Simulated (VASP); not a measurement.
# KSrBr3 (P4/mmm) in VASP: notebook

KSrBr3 is run at these levels: HSE06; tasks: single point.

Everything below comes from runs of VASP 6.6.1. Logs are shortened: lines on timing, memory, paths and dates and some standing lists are left out, and cuts for length are marked.

### Step 1. The cell of the first run

The structure is tetragonal, space group P4/mmm (No. 123). Conventional cell: a = 5.938 Å, b = 5.938 Å, c = 5.790 Å, α = 90.00°, β = 90.00°, γ = 90.00°. K (site symmetry 4/mmm) has 12 Br at 4.15 to 4.20 Å and 8 Sr at 5.10 Å within 5.4 Å. Sr (site symmetry 4/mmm) has 6 Br at 2.89 to 2.97 Å within 3.8 Å. Within 3.8 Å of Br (site symmetry 4/mmm) lie 2 Sr at 2.89 Å. Br (site symmetry mmm) has 2 Sr at 2.97 Å within 3.9 Å.

### Step 2. Single point, HSE06 (uniaxial z strain -2.5%)

POSCAR

```
KSrBr3
1.0
    5.9380462104      0.0000000000      0.0000000000
    0.0000000000      5.9380462104      0.0000000000
    0.0000000000      0.0000000000      5.7895950551
K Sr Br
1 1 3
Direct
    0.0000000000      0.0000000000      0.0000000000
    0.5000000000      0.5000000000      0.5000000000
    0.5000000000      0.5000000000      0.0000000000
    0.5000000000      0.0000000000      0.5000000000
    0.0000000000      0.5000000000      0.5000000000
```

INCAR.step1

```
PREC = Accurate
ENCUT = 520
EDIFF = 1E-5
ISMEAR = 0
SIGMA = 0.01
LREAL = F
LASPH = T
NELM = 60
ALGO = Normal
ISIF = 2
LWAVE = T
NBANDS = 28
GGA = PE
KPAR = 4
```

INCAR.step2

```
PREC = Accurate
ENCUT = 520
EDIFF = 1E-7
ISMEAR = 0
SIGMA = 0.01
LREAL = F
LASPH = T
NELM = 60
ALGO = Normal
ISIF = 2
LWAVE = F
LCHARG = T
GGA = PE
LHFCALC = T
HFSCREEN = 0.2079
PRECFOCK = Fast
LVHAR = T
NBANDS = 28
ISTART = 1
KPAR = 4
```

KPOINTS

```
regular mesh
0
Gamma
  4 4 4
```

Potentials or basis: VASP PAW PBE potentials, release 64 (K_sv, Sr_sv, Br).

Started as:

```bash
> cat potpaw_PBE.64/K_sv/POTCAR potpaw_PBE.64/Sr_sv/POTCAR potpaw_PBE.64/Br/POTCAR > POTCAR
> cp INCAR.step1 INCAR
> mpirun -np 4 vasp_std > vasp.out
> cp INCAR.step2 INCAR
> mpirun -np 4 vasp_std > vasp.out
```

OUTCAR:

```text
PREC = Accurate
   ENCUT = 520
   EDIFF = 1E-7
   ISMEAR = 0
   LREAL = F
   LASPH = T
   NELM = 60
   ISIF = 2
   GGA = PE
   LHFCALC = T
   HFSCREEN = 0.2079
   PRECFOCK = Fast
   ISTART = 1

 ion  position               nearest neighbor table
   1  0.000  0.000  0.000-
   2  0.500  0.500  0.500-   3 2.89   3 2.89   5 2.97   4 2.97   4 2.97   5 2.97
   3  0.500  0.500  0.000-   2 2.89   2 2.89
   4  0.500  0.000  0.500-   2 2.97   2 2.97
   5  0.000  0.500  0.500-   2 2.97   2 2.97

  LATTYP: Found a simple tetragonal cell.
 ALAT       =     5.9380462104
 C/A-ratio  =     0.9750000000

  Lattice vectors:

 A1 = (   5.9380462104,   0.0000000000,   0.0000000000)
 A2 = (   0.0000000000,   5.9380462104,   0.0000000000)
 A3 = (   0.0000000000,   0.0000000000,   5.7895950551)

Analysis of symmetry for initial positions (statically):
=====================================================================
 Subroutine PRICEL returns:
 Original cell was already a primitive cell.

 Routine SETGRP: Setting up the symmetry group for a
 simple tetragonal supercell.

 Subroutine GETGRP returns: Found 16 space group operations
 (whereof 16 operations were pure point group operations)
 out of a pool of 16 trial point group operations.

The static configuration has the point symmetry D_4h.

Analysis of symmetry for dynamics (positions and initial velocities):
=====================================================================
 Subroutine PRICEL returns:
 Original cell was already a primitive cell.

 Routine SETGRP: Setting up the symmetry group for a
 simple tetragonal supercell.

 Subroutine GETGRP returns: Found 16 space group operations
 (whereof 16 operations were pure point group operations)
 out of a pool of 16 trial point group operations.

The dynamic configuration has the point symmetry D_4h.

 Subroutine INISYM returns: Found 16 space group operations
 (whereof 16 operations are pure point group operations),
 and found     1 'primitive' translations

----------------------------------------------------------------------------------------

                                     Primitive cell

  volume of cell :     204.1434

  direct lattice vectors                    reciprocal lattice vectors
     5.938046210  0.000000000  0.000000000     0.168405560  0.000000000  0.000000000
     0.000000000  5.938046210  0.000000000     0.000000000  0.168405560  0.000000000
     0.000000000  0.000000000  5.789595055     0.000000000  0.000000000  0.172723652

  length of vectors
     5.938046210  5.938046210  5.789595055     0.168405560  0.168405560  0.172723652

  position of ions in fractional coordinates (direct lattice)
     0.000000000  0.000000000  0.000000000
     0.500000000  0.500000000  0.500000000
     0.500000000  0.500000000  0.000000000
     0.500000000  0.000000000  0.500000000
     0.000000000  0.500000000  0.500000000

  ion indices of the primitive-cell ions
   primitive index   ion index
                 1           1
                 2           2
                 3           3
                 4           4
                 5           5

----------------------------------------------------------------------------------------

 KPOINTS: regular mesh

Automatic generation of k-mesh.
 Grid dimensions read from file:
 generate k-points for:    4    4    4

 Generating k-lattice:

  Cartesian coordinates                     Fractional coordinates (reciprocal lattice)
     0.042101390  0.000000000  0.000000000     0.250000000  0.000000000  0.000000000
     0.000000000  0.042101390  0.000000000     0.000000000  0.250000000  0.000000000
     0.000000000  0.000000000  0.043180913     0.000000000  0.000000000  0.250000000

  Length of vectors
     0.042101390  0.042101390  0.043180913

  Shift w.r.t. Gamma in fractional coordinates (k-lattice)
     0.000000000  0.000000000  0.000000000

 Subroutine IBZKPT returns following result:
 ===========================================

 Found     18 irreducible k-points:

 Following reciprocal coordinates:
            Coordinates               Weight
  0.000000  0.000000  0.000000      1.000000
  0.250000  0.000000  0.000000      4.000000
  0.500000  0.000000  0.000000      2.000000
  0.250000  0.250000  0.000000      4.000000
  0.500000  0.250000  0.000000      4.000000
  0.500000  0.500000  0.000000      1.000000
[... 10 lines left out ...]
  0.500000  0.250000  0.500000      4.000000
  0.500000  0.500000  0.500000      1.000000
   k-points           NKPTS =     18   k-points in BZ     NKDIM =     64   number of bands    NBANDS=     28
   number of dos      NEDOS =    301   number of ions     NIONS =      5
   total plane-waves  NPLWV = 110592
   dimension x,y,z NGX =    48 NGY =   48 NGZ =   48
   dimension x,y,z NGXF=    96 NGYF=   96 NGZF=   96
   ions per type =               1   1   3
   NGX,Y,Z   is equivalent  to a cutoff of  13.44, 13.44, 13.78 a.u.
   NGXF,Y,Z  is equivalent  to a cutoff of  26.88, 26.88, 27.57 a.u.
 SYSTEM =  unknown system
   PREC   = accura    normal or accurate (medium, high low for compatibility)
   ISTART =      1    job   : 0-new  1-cont  2-samecut
   ICHARG =      0    charge: 1-file 2-atom 10-const
   ISPIN  =      1    spin polarized calculation?
   LNONCOLLINEAR =      F non collinear calculations
   LSORBIT =      F    spin-orbit coupling
   LASPH  =      T    aspherical Exc in radial PAW
   ENCUT  =  520.0 eV  38.22 Ry    6.18 a.u.  11.04 11.04 10.76*2*pi/ulx,y,z
   NELM   =     60;   NELMIN=  2; NELMDL=  0     # of ELM steps
   EDIFF  = 0.1E-06   stopping-criterion for ELM
   LREAL  =      F    real-space projection
   EDIFFG = 0.1E-05   stopping-criterion for IOM
   NSW    =      0    number of steps for IOM
   IBRION =     -1    ionic relax: 0-MD 1-quasi-New 2-CG
   NFREE  =      0    steps in history (QN), initial steepest desc. (CG)
   ISIF   =      2    stress and relaxation
   ISYM   =      3    0-nonsym 1-usesym 2-fastsym
   POTIM  = 0.5000    time-step for ionic-motion
   TEBEG  =    0.0;   TEEND  =   0.0 temperature during run
   PSTRESS=    0.0 pullay stress
   NELECT =      40.0000    total number of electrons
   NUPDOWN=      -1.0000    fix difference up-down
   EMIN   =  10.00;   EMAX   =-10.00  energy-range for DOS
   EFERMI =   0.00;   METHOD = LEGACY
   ISMEAR =     0;   SIGMA  =   0.01  broadening in eV -4-tet -1-fermi 0-gaus
   EFERMI_NEDOS =   21; number of points for ismear=-14 and -15
   IALGO  =     38    algorithm
   IMIX   =      1    mixing-type and parameters
     AMIX     =   0.40;   BMIX     =  1.00
     AMIX_MAG =   1.60;   BMIX_MAG =  1.00
  volume/ion in A,a.u.               =      40.83       275.53
  Fermi-wavevector in a.u.,A,eV,Ry     =   0.950860  1.796864 12.301489  0.904134
  Thomas-Fermi vector in A             =   2.079276
   LORBIT       =      0    0 simple, 1 ext, 2 COOP (PROOUT), +10 PAW based schemes
   GGA     = PE    functional components
   LHFCALC =     T    Hartree Fock is set to
   PRECFOCK=fast      Normal, Fast or Accurate (Low or Medium for compatibility)
   ENCUT4O =  -1.0   cutoff for four orbital integrals eV
   NKREDX  =     1    reduce k-point grid by
   NKREDY  =     1    reduce k-point grid by
   NKREDZ  =     1    reduce k-point grid by
   AEXX    =    0.2500 exact exchange contribution
   HFSCREEN=    0.2079 screening length (either q_TF or 0.3 A-1)
   HFSCREENC=   0.2079 screening length for correlation (either q_TF or 0.3 A-1)
   ENCUTFOCK=  -1.0 apply spherical cutoff to Coloumb kernel
   IVDW    =     0    specifies the selected vdW correction
   LEPSILON=     F    determine dielectric tensor
   LRPA    =     F    only Hartree local field effects (RPA)
 non-spin polarized calculation
 Gauss-broadening in eV      SIGMA  =   0.01
  energy-cutoff  :      520.00
  volume of cell :      204.14
 maximum number of plane-waves:      5520
 NGX is ok and might be reduce to    48

 number of electron      40.0000001 magnetization

 Free energy of the ion-electron system (eV)
  ---------------------------------------------------
  ext. energy  EPLUGINS =         0.00000000
  ---------------------------------------------------
  free energy    TOTEN  =       -19.85056512 eV

  energy without entropy =      -19.85056512  energy(sigma->0) =      -19.85056512

 E-fermi :  -2.1926     XC(G=0):  -5.9329

 val. band max:       -2.2648838743   @ k =   0.5000   0.5000   0.5000
 cond. band min:       2.6250517855   @ k =   0.0000   0.0000   0.0000
 fundamental gap:      4.8899356598
 Fermi energy:        -2.1926323470

 k-point     1 :       0.0000    0.0000    0.0000
  band No.  band energies     occupation
      1     -37.3299      2.00000
      2     -33.7749      2.00000
      3     -18.2122      2.00000
      4     -18.1762      2.00000
      5     -18.1762      2.00000
      6     -16.1660      2.00000
[... 20 lines left out ...]
     27       5.9333      0.00000
     28       6.2355      0.00000

 k-point     2 :       0.2500    0.0000    0.0000
  band No.  band energies     occupation
      1     -37.3298      2.00000
      2     -33.7749      2.00000
      3     -18.2834      2.00000
      4     -18.2115      2.00000
      5     -18.1755      2.00000
      6     -16.1381      2.00000
[... 20 lines left out ...]
     27       6.1077      0.00000
     28       6.3457      0.00000

 k-point     3 :       0.5000    0.0000    0.0000
  band No.  band energies     occupation
      1     -37.3297      2.00000
      2     -33.7749      2.00000
      3     -18.3777      2.00000
      4     -18.2108      2.00000
      5     -18.1748      2.00000
      6     -16.1375      2.00000
[... 20 lines left out ...]
     27       6.2399      0.00000
     28       6.3888      0.00000

 k-point     4 :       0.2500    0.2500    0.0000
  band No.  band energies     occupation
      1     -37.3297      2.00000
      2     -33.7749      2.00000
      3     -18.2838      2.00000
      4     -18.2816      2.00000
      5     -18.2108      2.00000
      6     -16.0965      2.00000
[... 20 lines left out ...]
     27       6.3307      0.00000
     28       6.8485      0.00000

 k-point     5 :       0.5000    0.2500    0.0000
  band No.  band energies     occupation
      1     -37.3296      2.00000
      2     -33.7749      2.00000
      3     -18.3770      2.00000
      4     -18.2820      2.00000
      5     -18.2102      2.00000
      6     -16.0841      2.00000
[... 20 lines left out ...]
     27       6.4313      0.00000
     28       6.6331      0.00000

 k-point     6 :       0.5000    0.5000    0.0000
  band No.  band energies     occupation
      1     -37.3295      2.00000
      2     -33.7749      2.00000
      3     -18.3763      2.00000
      4     -18.3763      2.00000
      5     -18.2095      2.00000
      6     -16.0556      2.00000
[... 277 lines left out ...]
      5     -18.1729      2.00000
      6     -15.9644      2.00000
[... 20 lines left out ...]
     27       6.3906      0.00000
     28       6.7190      0.00000

 k-point    16 :       0.2500    0.2500    0.5000
  band No.  band energies     occupation
      1     -37.3294      2.00000
      2     -33.7749      2.00000
      3     -18.4862      2.00000
      4     -18.2817      2.00000
      5     -18.2794      2.00000
      6     -15.9161      2.00000
[... 20 lines left out ...]
     27       6.6230      0.00000
     28       6.8567      0.00000

 k-point    17 :       0.5000    0.2500    0.5000
  band No.  band energies     occupation
      1     -37.3293      2.00000
      2     -33.7748      2.00000
      3     -18.4854      2.00000
      4     -18.3747      2.00000
      5     -18.2797      2.00000
      6     -15.8790      2.00000
[... 20 lines left out ...]
     27       6.8627      0.00000
     28       7.0298      0.00000

 k-point    18 :       0.5000    0.5000    0.5000
  band No.  band energies     occupation
      1     -37.3292      2.00000
      2     -33.7748      2.00000
      3     -18.4845      2.00000
      4     -18.3737      2.00000
      5     -18.3737      2.00000
      6     -15.8719      2.00000
[... 20 lines left out ...]
     27       6.9917      0.00000
     28       7.4785      0.00000

------------------------ aborting loop because EDIFF is reached ----------------------------------------

  FORCE on cell =-STRESS in cart. coord.  units (eV):
  Direction    XX          YY          ZZ          XY          YZ          ZX
  --------------------------------------------------------------------------------------
  -------------------------------------------------------------------------------------
  Total        0.4792704      0.4792704      1.9625917      0.0000000     -0.0000000     -0.0000000
  in kB        3.7614550      3.7614550     15.4029960      0.0000000     -0.0000000     -0.0000000
  external PRESSURE =       7.6419687 kB  Pullay stress =       0.0000000 kB

 VOLUME and BASIS-vectors are now :
 -----------------------------------------------------------------------------
  energy-cutoff  :      520.00
  volume of cell :      204.14
      direct lattice vectors                 reciprocal lattice vectors
     5.938046210  0.000000000  0.000000000     0.168405560  0.000000000  0.000000000
     0.000000000  5.938046210  0.000000000     0.000000000  0.168405560  0.000000000
     0.000000000  0.000000000  5.789595055     0.000000000  0.000000000  0.172723652

 POSITION                                       TOTAL-FORCE (eV/Angst)
 -----------------------------------------------------------------------------------
      0.00000      0.00000      0.00000         0.000000      0.000000      0.000000
      2.96902      2.96902      2.89480         0.000000      0.000000      0.000000
      2.96902      2.96902      0.00000         0.000000      0.000000      0.000000
      2.96902      0.00000      2.89480         0.000000      0.000000      0.000000
      0.00000      2.96902      2.89480         0.000000      0.000000      0.000000
 -----------------------------------------------------------------------------------
    total drift:                               -0.000001     -0.000002      0.000001

  FREE ENERGIE OF THE ION-ELECTRON SYSTEM (eV)
  ---------------------------------------------------
  free  energy   TOTEN  =       -19.8505651162 eV

  energy  without entropy=      -19.8505651162  energy(sigma->0) =      -19.85056512
```

Wall time 18 min (4 MPI ranks of Intel Xeon 6975P-C (Granite Rapids), shared host); peak memory 0.53 GiB.

What came out:

```
Free energy            : -19.8506 eV
Pressure               : 0.8 GPa
Band gap on the k mesh : 4.89 eV (least direct gap 5.14 eV)
```

Stress tensor (GPa, compression positive):
```
0.38 0.00 0.00
0.00 0.38 0.00
0.00 0.00 1.54
```

Caveat: the cell differs from its parent crystal (uniaxial z strain -2.5%); the PAW data sets were made with another functional, which shifts forces and pressure a little.

### Step 3. Single point, HSE06 (uniaxial x strain +1.0%)

POSCAR, as its differences from that of step 2:

```diff
@@ -2,5 +2,5 @@
 1.0
-    5.9380462104      0.0000000000      0.0000000000
+    5.9974266725      0.0000000000      0.0000000000
     0.0000000000      5.9380462104      0.0000000000
-    0.0000000000      0.0000000000      5.7895950551
+    0.0000000000      0.0000000000      5.9380462104
 K Sr Br
```

INCAR.step1

```
PREC = Accurate ; ENCUT = 520
EDIFF = 1E-5 ; ISMEAR = 0
SIGMA = 0.01 ; LREAL = F
LASPH = T ; NELM = 80
ALGO = Normal ; ISIF = 2
LWAVE = T ; LCHARG = F
NBANDS = 28 ; GGA = PE
KPAR = 4
```

INCAR.step2

```
PREC = Accurate ; ENCUT = 520
EDIFF = 1E-7 ; ISMEAR = 0
SIGMA = 0.01 ; LREAL = F
LASPH = T ; NELM = 80
ALGO = Normal ; ISIF = 2
LWAVE = F ; LCHARG = F
GGA = PE ; LHFCALC = T
HFSCREEN = 0.2079 ; PRECFOCK = Fast
NBANDS = 28 ; ISTART = 1
KPAR = 4
```

KPOINTS is that of step 2.

Potentials or basis: VASP PAW PBE potentials, release 64 (K_sv, Sr_sv, Br).

Started as:

```bash
> cat potpaw_PBE.64/K_sv/POTCAR potpaw_PBE.64/Sr_sv/POTCAR potpaw_PBE.64/Br/POTCAR > POTCAR
> cp INCAR.step1 INCAR
> mpirun -np 4 vasp_std > vasp.out
> cp INCAR.step2 INCAR
> mpirun -np 4 vasp_std > vasp.out
```

Wall time 14 min (4 MPI ranks of Intel Xeon 6975P-C (Granite Rapids), shared host); peak memory 0.54 GiB.

Results (log left out):

```
Free energy            : -19.8793 eV
Pressure               : 0.1 GPa
Band gap on the k mesh : 4.84 eV (least direct gap 5.11 eV)
```

Stress tensor (GPa, compression positive):
```
-0.19  0.00  0.00
 0.00  0.18  0.00
 0.00  0.00  0.18
```

Levels at points of the mesh, in eV from the valence-band top:
```tsv
k point	band 18	band 19	band 20	band 21	band 22	band 23
(0.00, 0.00, 0.00)	-0.27	-0.26	-0.26	4.84	6.48	6.48
(0.50, 0.00, 0.00)	-0.59	-0.34	-0.34	6.49	6.62	6.68
(0.00, 0.50, 0.00)	-0.59	-0.35	-0.34	6.53	6.60	6.69
(0.50, 0.50, 0.00)	-0.76	-0.76	-0.02	7.11	7.83	7.87
(0.00, 0.50, 0.50)	-0.74	-0.74	-0.01	7.11	7.89	7.89
(0.50, 0.50, 0.50)	-0.01	-0.01	0.00	6.21	7.64	7.64
```

Caveat: the cell differs from its parent crystal (uniaxial x strain +1.0%); the PAW data sets were made with another functional, which shifts forces and pressure a little. A k mesh can miss the band edges.
